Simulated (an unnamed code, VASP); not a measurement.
## One calculation of MgO, two programs

```
Mg O
1.0
     0.00000    2.12722    2.12722
     2.12722    0.00000    2.12722
     2.12722    2.12722    0.00000
Mg O
1 1
Cartesian
  0.0000 0.0000 0.0000
  2.1272 2.1272 2.1272
```

Alike in both runs: functional PBE; k mesh 10 × 10 × 10; occupations gaussian, width 0.02 eV; no spin polarisation.

The unnamed code relaxed the structure, and its values are those at the end. VASP's run is a single point on that final structure, the one shown.

|  | VASP | unnamed code |
| --- | --- | --- |
| version | VASP 6.6.1 | unnamed code |
| potentials or method | VASP PAW PBE potentials, release 64 (Mg_sv, O) | scalar-relativistic, plane waves, PAW |
| plane-wave cutoff (eV) | 840 | 420 |
| valence electrons in the cell | 16 | 16 |

The unnamed code gave:

| Property | Result |
| --- | --- |
| gap on the k mesh at the Fermi level (eV) | 4.46 |
| least direct gap on the mesh (eV) | 4.46 |
| pressure (GPa) | 0.0 |

Question: Estimate VASP's values.

Answer: gap on the k mesh at the Fermi level (eV): 4.45; least direct gap on the mesh (eV): 4.45; pressure (GPa): 0.0.

Run times:

- unnamed code: 2.2 s of wall time on 4 threads of an Arm Neoverse V2, started by `dft run input.yaml --threads 4 --pin off --max-ram 11264MiB --backend cpu --events-out ev --progress --plain --runs-dir out`.

Each run was timed once on a shared host, so it is rough. The unnamed code's time covers its whole relaxation, of 7 steps. The unnamed code was a development build.
